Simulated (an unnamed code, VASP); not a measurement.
**Y in VASP and in the unnamed code**

```
Y
1.0
     3.60188    0.00000    0.00000
    -1.80094    3.11932    0.00000
     0.00000    0.00000   11.55313
Y
4
Cartesian
  0.0000 0.0000 0.0000
  0.0000 0.0000 5.7766
  0.0000 2.0795 2.8883
  1.8009 1.0398 8.6649
```

Alike in both runs: functional PBE; k mesh 10 × 10 × 3; occupations fermi-dirac, width 0.05 eV; collinear spin.

The unnamed code relaxed the structure, and its values are those at the end. VASP's run is a single point on that final structure, the one shown.

```csv
,VASP,unnamed code
version,VASP 6.6.1,unnamed code
potentials or method,"VASP PAW PBE potentials, release 64 (Y_sv)","plane waves (420 eV) with PAW, scalar-relativistic"
plane-wave cutoff (eV),520,420
valence electrons in the cell,44,44
```

```tsv
	VASP	unnamed code	unnamed code less VASP
pressure (GPa)	-0.1	0.0	+0.11
net moment per atom (μB)	0.00	0.00	0.000
```

The functional is the same, so the differences come from potentials, cutoffs and numerics. The unnamed code's warnings: seeded moment not kept.

How long it took:

|  | VASP | unnamed code |
| --- | --- | --- |
| wall time | not given | 27 s |
| run on | 1 core | 2 threads |
| processor | Intel Xeon Platinum 8488C (Sapphire Rapids) | Arm Neoverse V2 |
| launch command | `mpirun -np 1 vasp_std > vasp.out` | `dft run input.yaml --threads 2 --pin off --max-ram 6144MiB --backend cpu --events-out ev --progress --plain --runs-dir out` |

Each run was timed once on a shared host, so it is rough. The unnamed code's time covers its whole relaxation, of 4 steps. The unnamed code was a development build.
